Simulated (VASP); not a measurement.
# Mo6CO in VASP: notebook

Runs on Mo6CO. Level: PBE. Tasks: single point.

All numbers are computed with VASP 6.6.1; they aren't measurements. Logs are shortened: lines on timing, memory, paths and dates and some standing lists are left out, and cuts for length are marked.

## 1. The cell of the first run

The cell holds a slab with vacuum, 8 atoms: a = 4.470 Å, b = 4.470 Å, c = 22.259 Å, α = 90.00°, β = 90.00°, γ = 120.00°.

## 2. Single point, PBE

File INCAR:

```
ALGO     = Normal         # electronic algorithm
DIPOL    = 0.5 0.5 0.325
EDIFF    = 1E-7           # SCF threshold, eV
ENCUT    = 520            # plane-wave cutoff, eV
GGA      = PE             # functional
IDIPOL   = 3            
ISIF     = 2              # what is computed and relaxed
ISMEAR   = 0              # smearing method
LASPH    = True           # aspherical terms in the spheres
LCHARG   = False          # write CHGCAR
LDIPOL   = True         
LREAL    = False          # projectors in reciprocal space
LWAVE    = False          # write WAVECAR
NBANDS   = 57             # bands
NELM     = 100            # most SCF steps
PREC     = Accurate       # precision mode
SIGMA    = 0.1            # smearing width, eV
```

File KPOINTS:

```
k-points
0
Gamma
  6 6 1
```

File POSCAR:

```
Mo6CO
1.0
    4.4695355114      0.0000000000      0.0000000000
   -2.2347677557      3.8707312960      0.0000000000
    0.0000000000      0.0000000000     22.2594351375
Mo C O
6 1 1
Direct
    0.6666666667      0.3333333333      0.1796990793
    0.3333333333      0.6666666667      0.2206857490
    0.0000000000      0.0000000000      0.2616724188
    0.6666666667      0.3333333333      0.2990140341
    0.3333333333      0.6666666667      0.3355214634
    0.0000000000      0.0000000000      0.3710532224
    0.1666666667      0.3333333333      0.4537147989
    0.2964340661      0.5928681322      0.4797711654
```

Potentials or basis: VASP PAW PBE potentials, release 64 (Mo_sv, C, O).

On the command line:

```bash
> cat potpaw_PBE.64/Mo_sv/POTCAR potpaw_PBE.64/C/POTCAR potpaw_PBE.64/O/POTCAR > POTCAR
> mpirun -np 1 vasp_std > vasp.out
```

OUTCAR:

```text
EDIFF = 1E-7
   ENCUT = 520
   GGA = PE
   ISIF = 2
   ISMEAR = 0
   LASPH = True
   LREAL = False
   NELM = 100
   PREC = Accurate

 ion  position               nearest neighbor table
   1  0.667  0.333  0.180-   4 2.66   2 2.74   2 2.74   2 2.74   3 3.16   3 3.16   3 3.16
   2  0.333  0.667  0.221-   5 2.56   1 2.74   1 2.74   1 2.74   3 2.74   3 2.74   3 2.74   4 3.11
                             4 3.11   4 3.11
   3  0.000  0.000  0.262-   6 2.43   4 2.71   4 2.71   4 2.71   2 2.74   2 2.74   2 2.74   5 3.06
                             5 3.06   5 3.06   1 3.16   1 3.16   1 3.16
   4  0.667  0.333  0.299-   1 2.66   5 2.71   5 2.71   5 2.71   3 2.71   3 2.71   3 2.71   6 3.04
                             6 3.04   6 3.04   2 3.11   2 3.11   2 3.11
   5  0.333  0.667  0.336-   2 2.56   6 2.70   6 2.70   6 2.70   4 2.71   4 2.71   4 2.71   3 3.06
                             3 3.06   3 3.06
   6  0.000  0.000  0.371-   7 2.25   3 2.43   5 2.70   5 2.70   5 2.70   4 3.04   4 3.04   4 3.04

   7  0.167  0.333  0.454-   8 1.16   6 2.25
   8  0.296  0.593  0.480-   7 1.16

  LATTYP: Found a hexagonal cell.
 ALAT       =     4.4695355114
 C/A-ratio  =     4.9802569150

  Lattice vectors:

 A1 = (   4.4695355114,   0.0000000000,   0.0000000000)
 A2 = (  -2.2347677557,   3.8707312960,   0.0000000000)
 A3 = (   0.0000000000,   0.0000000000,  22.2594351375)

Analysis of symmetry for initial positions (statically):
=====================================================================
 Subroutine PRICEL returns:
 Original cell was already a primitive cell.

 Routine SETGRP: Setting up the symmetry group for a
 hexagonal supercell.

 Subroutine GETGRP returns: Found  2 space group operations
 (whereof  2 operations were pure point group operations)
 out of a pool of 24 trial point group operations.

The static configuration has the point symmetry C_1h.

Analysis of symmetry for dynamics (positions and initial velocities):
=====================================================================
 Subroutine PRICEL returns:
 Original cell was already a primitive cell.

 Routine SETGRP: Setting up the symmetry group for a
 hexagonal supercell.

 Subroutine GETGRP returns: Found  2 space group operations
 (whereof  2 operations were pure point group operations)
 out of a pool of 24 trial point group operations.

The dynamic configuration has the point symmetry C_1h.

 Subroutine INISYM returns: Found  2 space group operations
 (whereof  2 operations are pure point group operations),
 and found     1 'primitive' translations

----------------------------------------------------------------------------------------

[... 109 lines left out ...]
   IALGO  =     38    algorithm
   IMIX   =      4    mixing-type and parameters
     AMIX     =   0.40;   BMIX     =  1.00
     AMIX_MAG =   1.60;   BMIX_MAG =  1.00
  volume/ion in A,a.u.               =      48.14       324.84
  Fermi-wavevector in a.u.,A,eV,Ry     =   1.023122  1.933421 14.242299  1.046779
  Thomas-Fermi vector in A             =   2.156839
   LORBIT       =      0    0 simple, 1 ext, 2 COOP (PROOUT), +10 PAW based schemes
   GGA     = PE    functional components
   LHFCALC =     F    Hartree Fock is set to
   AEXX    =    0.0000 exact exchange contribution
   IVDW    =     0    specifies the selected vdW correction
   LEPSILON=     F    determine dielectric tensor
   LRPA    =     F    only Hartree local field effects (RPA)
 non-spin polarized calculation
 Gauss-broadening in eV      SIGMA  =   0.10
  energy-cutoff  :      520.00
  volume of cell :      385.10
 maximum number of plane-waves:     10413
 NGX is ok and might be reduce to    36

 dipolmoment           0.000000      0.000000     -0.738528 electrons x Angstroem

 number of electron      94.0000007 magnetization

 dipolmoment           0.000000      0.000000      0.095007 electrons x Angstroem

 Free energy of the ion-electron system (eV)
  ---------------------------------------------------
  ext. energy  EPLUGINS =         0.00000000
  ---------------------------------------------------
  free energy    TOTEN  =       -74.36482428 eV

  energy without entropy =      -74.32523752  energy(sigma->0) =      -74.34503090

 E-fermi :   0.5008     XC(G=0):  -4.7933

 val. band max:        0.4914650525   @ k =   0.0000   0.5000   0.0000
 cond. band min:       0.5342907436   @ k =   0.3333   0.1667   0.0000
 fundamental gap:      0.0428256911
 Fermi energy:         0.5007923350

 k-point     1 :       0.0000    0.0000    0.0000
  band No.  band energies     occupation
      1     -60.6475      2.00000
      2     -60.4061      2.00000
      3     -60.3731      2.00000
      4     -60.3353      2.00000
      5     -60.1869      2.00000
      6     -60.1246      2.00000
[... 769 lines left out ...]
     56       2.0595      0.00000
     57       2.1835      0.00000

------------------------ aborting loop because EDIFF is reached ----------------------------------------

 vacuum level on the upper side and lower side of the slab       (xc-potential included)         0.417        -0.562

  FORCE on cell =-STRESS in cart. coord.  units (eV):
  Direction    XX          YY          ZZ          XY          YZ          ZX
  --------------------------------------------------------------------------------------
  -------------------------------------------------------------------------------------
  Total       -4.7306267     -4.0164964     -0.4836247      0.0000000     -0.2447746      0.0000000
  in kB      -19.6815684    -16.7104602     -2.0120996      0.0000000     -1.0183741      0.0000000
  external PRESSURE =     -12.8013761 kB  Pullay stress =       0.0000000 kB

 VOLUME and BASIS-vectors are now :
 -----------------------------------------------------------------------------
  energy-cutoff  :      520.00
  volume of cell :      385.10
      direct lattice vectors                 reciprocal lattice vectors
     4.469535511  0.000000000  0.000000000     0.223736896  0.129174557  0.000000000
    -2.234767756  3.870731296  0.000000000     0.000000000  0.258349114  0.000000000
     0.000000000  0.000000000 22.259435137     0.000000000  0.000000000  0.044924770

 POSITION                                       TOTAL-FORCE (eV/Angst)
 -----------------------------------------------------------------------------------
      2.23477      1.29024      4.00000        -0.000000     -0.024833      1.527176
     -0.00000      2.58049      4.91234        -0.000000     -0.007967     -0.079517
      0.00000      0.00000      5.82468         0.000000      0.162704     -2.387004
      2.23477      1.29024      6.65588        -0.000000      0.144366     -0.660551
     -0.00000      2.58049      7.46852        -0.000000     -0.050426      0.396714
      0.00000      0.00000      8.25944         0.000000     -0.264965      1.970863
      0.00000      1.29024     10.09944        -0.000000     -0.200785     -1.948004
     -0.00000      2.29483     10.67944        -0.000000      0.241906      1.180324
 -----------------------------------------------------------------------------------
    total drift:                                0.000001      0.000223      0.001060

  FREE ENERGIE OF THE ION-ELECTRON SYSTEM (eV)
  ---------------------------------------------------
  free  energy   TOTEN  =       -74.3648242755 eV

  energy  without entropy=      -74.3252375191  energy(sigma->0) =      -74.34503090

 vacuum level on the upper side and lower side of the slab         4.937         3.896
```

OSZICAR:

```text
N       E                     dE             d eps       ncg     rms          rms(c)
DAV:   1     0.893546326893E+03    0.89355E+03   -0.57808E+04  2002   0.144E+03
DAV:   2    -0.351656663303E+02   -0.92871E+03   -0.90645E+03  1745   0.408E+02
DAV:   3    -0.787896033160E+02   -0.43624E+02   -0.42000E+02  1826   0.761E+01
[... 26 lines left out ...]
DAV:  30    -0.743648227798E+02   -0.17631E-05   -0.46543E-08  1146   0.548E-04    0.151E-04
DAV:  31    -0.743648237555E+02   -0.97573E-06   -0.24216E-08  1083   0.334E-04    0.108E-04
DAV:  32    -0.743648240757E+02   -0.32012E-06   -0.74980E-09  1015   0.218E-04    0.515E-05
DAV:  33    -0.743648242224E+02   -0.14673E-06   -0.14295E-09   934   0.136E-04    0.447E-05
DAV:  34    -0.743648242755E+02   -0.53140E-07    0.14900E-09   883   0.935E-05
   1 F= -.74364824E+02 E0= -.74345031E+02  d E =-.395868E-01
```

Run time: 19 min. Hardware: 1 thread of Intel Xeon 8481C, shared host; peak memory 0.65 GiB.

Results:

- Free energy: -74.3648 eV
- Largest force: 2.393 eV/Å
- Band gap on the k mesh: 0.04 eV (least direct gap 0.05 eV)

Forces on the atoms (eV/Å):
```
Mo   0.000 -0.025  1.527
Mo   0.000 -0.008 -0.080
Mo   0.000  0.163 -2.387
Mo   0.000  0.144 -0.661
Mo   0.000 -0.050  0.397
Mo   0.000 -0.265  1.971
C    0.000 -0.201 -1.948
O    0.000  0.242  1.180
```

Levels at points of the mesh, in eV from the valence-band top:
```csv
k point,band 43,band 44,band 45,band 46,band 47,band 48,band 49,band 50,band 51,band 52
"(0.00, 0.00, 0.00)",-1.33,-1.31,-1.21,-1.21,-0.73,0.28,0.52,0.61,1.18,1.19
"(0.50, 0.00, 0.00)",-1.46,-1.26,-0.75,-0.18,-0.05,0.06,0.20,0.53,1.21,1.35
"(0.00, 0.50, 0.00)",-1.44,-1.16,-0.61,-0.28,0.00,0.05,0.39,0.46,1.22,1.44
```

## 3. Single point, PBE

File INCAR:

```
PREC     = Accurate       # precision mode
ENCUT    = 520            # plane-wave cutoff, eV
EDIFF    = 1E-7           # SCF threshold, eV
ISMEAR   = 0              # smearing method
SIGMA    = 0.1            # smearing width, eV
LREAL    = F              # projectors in reciprocal space
LASPH    = T              # aspherical terms in the spheres
NELM     = 100            # most SCF steps
ALGO     = Normal         # electronic algorithm
ISIF     = 2              # what is computed and relaxed
LWAVE    = F              # write WAVECAR
LCHARG   = T              # write CHGCAR
LDIPOL   = T            
IDIPOL   = 3            
DIPOL    = 0.5 0.5 0.321
GGA      = PE             # functional
LELF     = T              # ELF
LVHAR    = T            
LVACPOTAV= T            
NBANDS   = 57             # bands
```

File KPOINTS:

```
regular mesh
0
Gamma
  6 6 1
```

Edit POSCAR of step 2 so:

```diff
@@ -14,3 +14,3 @@
     0.0000000000      0.0000000000      0.3710532224
-    0.1666666667      0.3333333333      0.4537147989
-    0.2964340661      0.5928681322      0.4797711654
+    0.1666666667      0.3333333333      0.4438313496
+    0.3114033938      0.6228067875      0.4573191174
```

Potentials or basis: VASP PAW PBE potentials, release 64 (Mo_sv, C, O).

On the command line:

```bash
> cat potpaw_PBE.64/Mo_sv/POTCAR potpaw_PBE.64/C/POTCAR potpaw_PBE.64/O/POTCAR > POTCAR
> mpirun -np 1 vasp_std > vasp.out
```

Run time: 16 min. Hardware: 1 thread of Intel Xeon 8481C, shared host; peak memory 0.65 GiB.

Results (log left out):

```
Free energy            : -74.1552 eV
Largest force          : 3.251 eV/Å
Band gap on the k mesh : 0.04 eV (least direct gap 0.14 eV)
```

Forces on the atoms (eV/Å):
```
Mo   0.000 -0.016  1.715
Mo   0.000  0.007 -0.301
Mo   0.000  0.248 -2.517
Mo   0.000  0.115 -0.730
Mo   0.000 -0.201  0.527
Mo   0.000 -1.420  1.490
C    0.000 -1.335 -2.131
O    0.000  2.603  1.947
```

Levels at points of the mesh, in eV from the valence-band top:
| k point | band 44 | band 45 | band 46 | band 47 | band 48 | band 49 | band 50 | band 51 |
| --- | --- | --- | --- | --- | --- | --- | --- | --- |
| (0.00, 0.00, 0.00) | -1.32 | -1.20 | -1.20 | -0.70 | 0.17 | 0.27 | 0.68 | 1.19 |
| (0.50, 0.00, 0.00) | -1.22 | -0.76 | -0.19 | -0.06 | 0.15 | 0.31 | 0.52 | 1.17 |
| (0.00, 0.50, 0.00) | -1.16 | -0.60 | -0.09 | -0.05 | 0.09 | 0.35 | 0.46 | 1.18 |
